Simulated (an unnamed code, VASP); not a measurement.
# One calculation of V, two programs

```
CELL_PARAMETERS angstrom
0.00000 1.86288 1.86288
1.86288 0.00000 1.86288
1.86288 1.86288 0.00000
ATOMIC_POSITIONS crystal
V 0.00000 0.00000 0.00000
```

Change from the starting cell: volume scaled by 0.95, PAW files.

Alike in both runs: task electric field gradients; functional PBE; k mesh 16 × 16 × 16; occupations fermi-dirac, width 0.05 eV; collinear spin.

|  | VASP | unnamed code |
| --- | --- | --- |
| version | VASP 6.6.1 | unnamed code |
| potentials or method | VASP PAW PBE potentials, release 64 (V_sv) | PAW with the unnamed code's default frozen-core files, scalar-relativistic |
| plane-wave cutoff (eV) | 520 | 420 |
| valence electrons in the cell | 13 | 13 |

|  | VASP | unnamed code | unnamed code less VASP |
| --- | --- | --- | --- |
| pressure (GPa) | 14.9 | 14.7 | -0.24 |
| net moment per atom (μB) | 0.00 | 0.00 | 0.000 |

With one functional, cell and mesh, what is left measures potentials, basis and numerics. The unnamed code's warnings: seeded moment not kept.

Cost of the runs:

|  | VASP | unnamed code |
| --- | --- | --- |
| wall time | not given | 4.7 s |
| run on | 1 core | 1 thread |
| processor | Intel Xeon 6975P-C (Granite Rapids) | Intel Xeon 6975P-C (Granite Rapids) |
| launch command | `mpirun -np 1 vasp_std > vasp.out` | `dft run input.yaml --threads 1 --pin off --max-ram 3072MiB --backend cpu --events-out ev --progress --plain --runs-dir out` |

Each run was timed once on a host shared with other jobs, which can slow it. A run may also have computed things that aren't shown. The unnamed code was a development build. These times show the scale of the cost.
